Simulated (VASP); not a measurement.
# K in VASP: single point with PBE

Aim: the single point of K with PBE.

All numbers are computed with VASP 6.6.1; they aren't measurements. Logs are shortened: lines on timing, memory, paths and dates and some standing lists are left out, and cuts for length are marked.

### 1 The cell of the first run

The cell holds a sublattice, 2 atoms: a = 5.865 Å, b = 5.865 Å, c = 5.865 Å, α = 117.88°, β = 117.88°, γ = 93.71°.

### 2 Single point, PBE

Contents of INCAR:

```
PREC = Accurate ; ENCUT = 400
EDIFF = 1E-6 ; ISMEAR = 0
SIGMA = 0.1 ; LREAL = F
LASPH = T ; NELM = 120
ALGO = Normal ; ISIF = 2
LWAVE = F ; LCHARG = F
GGA = PE ; NBANDS = 16
GGA_COMPAT = F
```

Contents of KPOINTS:

```
Automatic mesh
0
Gamma
  6 6 6
```

Contents of POSCAR:

```
K
1.0
   -3.0261500000      3.0261500000      4.0109800000
    3.0261500000     -3.0261500000      4.0109800000
    3.0261500000      3.0261500000     -4.0109800000
K
2
Direct
    0.2500000000      0.2500000000      0.0000000000
    0.7500000000      0.7500000000      0.0000000000
```

Potentials or basis: VASP PAW PBE potentials, release 64 (K_sv).

Run with:

```bash
$ cat potpaw_PBE.64/K_sv/POTCAR > POTCAR
$ mpirun -np 1 vasp_std > vasp.out
```

OUTCAR:

```text
PREC = Accurate
   ENCUT = 400
   EDIFF = 1E-6
   ISMEAR = 0
   LREAL = F
   LASPH = T
   NELM = 120
   ISIF = 2
   GGA = PE

 ion  position               nearest neighbor table
   1  0.250  0.250  0.000-
   2  0.750  0.750  0.000-

  LATTYP: Found a body centered tetragonal cell.
 ALAT       =     6.0523000000
 C/A-ratio  =     1.3254399154

  Lattice vectors:

 A1 = (  -3.0261500000,   3.0261500000,   4.0109800000)
 A2 = (   3.0261500000,  -3.0261500000,   4.0109800000)
 A3 = (   3.0261500000,   3.0261500000,  -4.0109800000)

Analysis of symmetry for initial positions (statically):
=====================================================================
 Subroutine PRICEL returns following result:

  LATTYP: Found a simple tetragonal cell.
 ALAT       =     4.2796223718
 C/A-ratio  =     0.9372275522

  Lattice vectors:

 A1 = (   3.0261500000,  -3.0261500000,   0.0000000000)
 A2 = (   3.0261500000,   3.0261500000,   0.0000000000)
 A3 = (   0.0000000000,   0.0000000000,   4.0109800000)

   2 primitive cells build up your supercell.

 Routine SETGRP: Setting up the symmetry group for a
 body centered tetragonal supercell.

 Subroutine GETGRP returns: Found 16 space group operations
 (whereof 16 operations were pure point group operations)
 out of a pool of 16 trial point group operations.

The static configuration has the point symmetry D_4h.

Analysis of symmetry for dynamics (positions and initial velocities):
=====================================================================
 Subroutine PRICEL returns following result:

  LATTYP: Found a simple tetragonal cell.
 ALAT       =     4.2796223718
 C/A-ratio  =     0.9372275522

  Lattice vectors:

 A1 = (   3.0261500000,  -3.0261500000,   0.0000000000)
 A2 = (   3.0261500000,   3.0261500000,   0.0000000000)
 A3 = (   0.0000000000,   0.0000000000,   4.0109800000)

   2 primitive cells build up your supercell.

 Routine SETGRP: Setting up the symmetry group for a
 body centered tetragonal supercell.

 Subroutine GETGRP returns: Found 16 space group operations
 (whereof 16 operations were pure point group operations)
 out of a pool of 16 trial point group operations.

The dynamic configuration has the point symmetry D_4h.

 Subroutine INISYM returns: Found 16 space group operations
 (whereof 16 operations are pure point group operations),
 and found     2 'primitive' translations

----------------------------------------------------------------------------------------

                                     Primitive cell

  volume of cell :      73.4618

  direct lattice vectors                    reciprocal lattice vectors
     3.026150000 -3.026150000  0.000000000     0.165226443 -0.165226443  0.000000000
     3.026150000  3.026150000  0.000000000     0.165226443  0.165226443  0.000000000
     0.000000000  0.000000000  4.010980000     0.000000000  0.000000000  0.249315629

  length of vectors
     4.279622372  4.279622372  4.010980000     0.233665476  0.233665476  0.249315629

  position of ions in fractional coordinates (direct lattice)
     0.000000000  0.000000000  0.500000000

  ion indices of the primitive-cell ions
   primitive index   ion index
                 1           1

----------------------------------------------------------------------------------------

 KPOINTS: Automatic mesh

Automatic generation of k-mesh.
 Grid dimensions read from file:
 generate k-points for:    6    6    6

 Generating k-lattice:

  Cartesian coordinates                     Fractional coordinates (reciprocal lattice)
     0.000000000  0.027537740  0.020776302     0.166666667  0.000000000  0.000000000
     0.027537740  0.000000000  0.020776302     0.000000000  0.166666667  0.000000000
     0.027537740  0.027537740  0.000000000     0.000000000  0.000000000  0.166666667

  Length of vectors
     0.034496114  0.034496114  0.038944246

  Shift w.r.t. Gamma in fractional coordinates (k-lattice)
     0.000000000  0.000000000  0.000000000

 Subroutine IBZKPT returns following result:
 ===========================================

 Found     30 irreducible k-points:

 Following reciprocal coordinates:
            Coordinates               Weight
  0.000000  0.000000  0.000000      1.000000
  0.166667 -0.000000  0.000000      8.000000
  0.333333  0.000000  0.000000      8.000000
  0.500000 -0.000000  0.000000      4.000000
  0.166667  0.166667  0.000000      8.000000
  0.333333  0.166667  0.000000     16.000000
[... 16 lines left out ...]
 -0.333333 -0.333333  0.166667      8.000000
 -0.166667 -0.333333  0.166667      8.000000
 [... further k-points ...]
   k-points           NKPTS =     30   k-points in BZ     NKDIM =     30   number of bands    NBANDS=     16
   number of dos      NEDOS =    301   number of ions     NIONS =      2
   total plane-waves  NPLWV =  64000
   dimension x,y,z NGX =    40 NGY =   40 NGZ =   40
   dimension x,y,z NGXF=    80 NGYF=   80 NGZF=   80
   ions per type =               2
   NGX,Y,Z   is equivalent  to a cutoff of  11.34, 11.34, 11.34 a.u.
   NGXF,Y,Z  is equivalent  to a cutoff of  22.67, 22.67, 22.67 a.u.
 SYSTEM =  unknown system
   PREC   = accura    normal or accurate (medium, high low for compatibility)
   ISTART =      0    job   : 0-new  1-cont  2-samecut
   ICHARG =      2    charge: 1-file 2-atom 10-const
   ISPIN  =      1    spin polarized calculation?
   LNONCOLLINEAR =      F non collinear calculations
   LSORBIT =      F    spin-orbit coupling
   LASPH  =      T    aspherical Exc in radial PAW
   ENCUT  =  400.0 eV  29.40 Ry    5.42 a.u.   9.57  9.57  9.57*2*pi/ulx,y,z
   NELM   =    120;   NELMIN=  2; NELMDL= -5     # of ELM steps
   EDIFF  = 0.1E-05   stopping-criterion for ELM
   LREAL  =      F    real-space projection
   EDIFFG = 0.1E-04   stopping-criterion for IOM
   NSW    =      0    number of steps for IOM
   IBRION =     -1    ionic relax: 0-MD 1-quasi-New 2-CG
   NFREE  =      0    steps in history (QN), initial steepest desc. (CG)
   ISIF   =      2    stress and relaxation
   ISYM   =      2    0-nonsym 1-usesym 2-fastsym
   POTIM  = 0.5000    time-step for ionic-motion
   TEBEG  =    0.0;   TEEND  =   0.0 temperature during run
   PSTRESS=    0.0 pullay stress
   NELECT =      18.0000    total number of electrons
   NUPDOWN=      -1.0000    fix difference up-down
   EMIN   =  10.00;   EMAX   =-10.00  energy-range for DOS
   EFERMI =   0.00;   METHOD = LEGACY
   ISMEAR =     0;   SIGMA  =   0.10  broadening in eV -4-tet -1-fermi 0-gaus
   EFERMI_NEDOS =   21; number of points for ismear=-14 and -15
   IALGO  =     38    algorithm
   IMIX   =      4    mixing-type and parameters
     AMIX     =   0.40;   BMIX     =  1.00
     AMIX_MAG =   1.60;   BMIX_MAG =  1.00
  volume/ion in A,a.u.               =      73.46       495.74
  Fermi-wavevector in a.u.,A,eV,Ry     =   0.813084  1.536505  8.994879  0.661105
  Thomas-Fermi vector in A             =   1.922744
   LORBIT       =      0    0 simple, 1 ext, 2 COOP (PROOUT), +10 PAW based schemes
   GGA     = PE    functional components
   LHFCALC =     F    Hartree Fock is set to
   AEXX    =    0.0000 exact exchange contribution
   IVDW    =     0    specifies the selected vdW correction
   LEPSILON=     F    determine dielectric tensor
   LRPA    =     F    only Hartree local field effects (RPA)
 non-spin polarized calculation
 Gauss-broadening in eV      SIGMA  =   0.10
  energy-cutoff  :      400.00
  volume of cell :      146.92
 maximum number of plane-waves:      2684
 NGX is ok and might be reduce to    40
   NGX = 19   NGY = 19   NGZ = 19

 number of electron      18.0000004 magnetization

 Free energy of the ion-electron system (eV)
  ---------------------------------------------------
  ext. energy  EPLUGINS =         0.00000000
  ---------------------------------------------------
  free energy    TOTEN  =        -1.85046819 eV

  energy without entropy =       -1.83740329  energy(sigma->0) =       -1.84393574

 E-fermi :  -0.0611     XC(G=0):  -5.6446

 val. band max:       -0.0723521405   @ k =  -0.1667   0.5000   0.1667
 cond. band min:       0.0118218640   @ k =   0.5000   0.1667   0.0000
 fundamental gap:      0.0841740045
 Fermi energy:        -0.0610584873

 k-point     1 :       0.0000    0.0000    0.0000
  band No.  band energies     occupation
      1     -32.4095      2.00000
      2     -32.3904      2.00000
      3     -15.9672      2.00000
      4     -15.9038      2.00000
      5     -15.9038      2.00000
      6     -15.8446      2.00000
[... 8 lines left out ...]
     15       4.2994      0.00000
     16       4.5304      0.00000

 k-point     2 :       0.1667   -0.0000    0.0000
  band No.  band energies     occupation
      1     -32.4082      2.00000
      2     -32.3917      2.00000
      3     -15.9586      2.00000
      4     -15.9006      2.00000
      5     -15.9002      2.00000
      6     -15.8495      2.00000
[... 8 lines left out ...]
     15       4.0077      0.00000
     16       4.4156      0.00000

 k-point     3 :       0.3333    0.0000    0.0000
  band No.  band energies     occupation
      1     -32.4047      2.00000
      2     -32.3951      2.00000
      3     -15.9346      2.00000
      4     -15.8914      2.00000
      5     -15.8900      2.00000
      6     -15.8659      2.00000
[... 8 lines left out ...]
     15       3.5060      0.00000
     16       4.2188      0.00000

 k-point     4 :       0.5000   -0.0000    0.0000
  band No.  band energies     occupation
      1     -32.3999      2.00000
      2     -32.3999      2.00000
      3     -15.9008      2.00000
      4     -15.9008      2.00000
      5     -15.8773      2.00000
      6     -15.8773      2.00000
[... 8 lines left out ...]
     15       3.6110      0.00000
     16       3.6110      0.00000
[... 324 lines left out ...]
 k-point    22 :      -0.1667    0.5000    0.1667
  band No.  band energies     occupation
      1     -32.4002      2.00000
      2     -32.3995      2.00000
      3     -15.9451      2.00000
      4     -15.9010      2.00000
      5     -15.8994      2.00000
      6     -15.8569      2.00000
[... 8 lines left out ...]
     15       3.7762      0.00000
     16       4.1411      0.00000

 k-point    23 :      -0.3333   -0.3333    0.1667
  band No.  band energies     occupation
      1     -32.4006      2.00000
      2     -32.3991      2.00000
      3     -15.9477      2.00000
      4     -15.9216      2.00000
      5     -15.8976      2.00000
      6     -15.8550      2.00000
[... 8 lines left out ...]
     15       3.2236      0.00000
     16       4.2039      0.00000

 k-point    24 :      -0.1667   -0.3333    0.1667
  band No.  band energies     occupation
      1     -32.4037      2.00000
      2     -32.3961      2.00000
      3     -15.9093      2.00000
      4     -15.9088      2.00000
      5     -15.9087      2.00000
      6     -15.8926      2.00000
[... 8 lines left out ...]
     15       3.3002      0.00000
     16       4.5785      0.00000

 [... further k-points ...]

------------------------ aborting loop because EDIFF is reached ----------------------------------------

  FORCE on cell =-STRESS in cart. coord.  units (eV):
  Direction    XX          YY          ZZ          XY          YZ          ZX
  --------------------------------------------------------------------------------------
  -------------------------------------------------------------------------------------
  Total        0.0561528      0.0561528      0.6020655      0.0000000     -0.0000000      0.0000000
  in kB        0.6123373      0.6123373      6.5654260      0.0000000     -0.0000000      0.0000000
  external PRESSURE =       2.5967002 kB  Pullay stress =       0.0000000 kB

 VOLUME and BASIS-vectors are now :
 -----------------------------------------------------------------------------
  energy-cutoff  :      400.00
  volume of cell :      146.92
      direct lattice vectors                 reciprocal lattice vectors
    -3.026150000  3.026150000  4.010980000     0.000000000  0.165226443  0.124657814
     3.026150000 -3.026150000  4.010980000     0.165226443  0.000000000  0.124657814
     3.026150000  3.026150000 -4.010980000     0.165226443  0.165226443  0.000000000

 POSITION                                       TOTAL-FORCE (eV/Angst)
 -----------------------------------------------------------------------------------
      0.00000      0.00000      2.00549        -0.000000      0.000000      0.000000
      0.00000      0.00000      6.01647         0.000000     -0.000000      0.000000
 -----------------------------------------------------------------------------------
    total drift:                               -0.000000     -0.000000      0.000000

  FREE ENERGIE OF THE ION-ELECTRON SYSTEM (eV)
  ---------------------------------------------------
  free  energy   TOTEN  =        -1.8504681909 eV

  energy  without entropy=       -1.8374032924  energy(sigma->0) =       -1.84393574
```

Run time: 52 s. Hardware: 1 thread of Intel Xeon 8259CL, shared host; peak memory 0.24 GiB.

What came out:

* Free energy: -1.8505 eV
* Pressure: 0.3 GPa
* Band gap on the k mesh: zero (bands 9 and 10 overlap by 0.90 eV)

The gap in the log of VASP goes by the Fermi energy; the results here count the filled bands.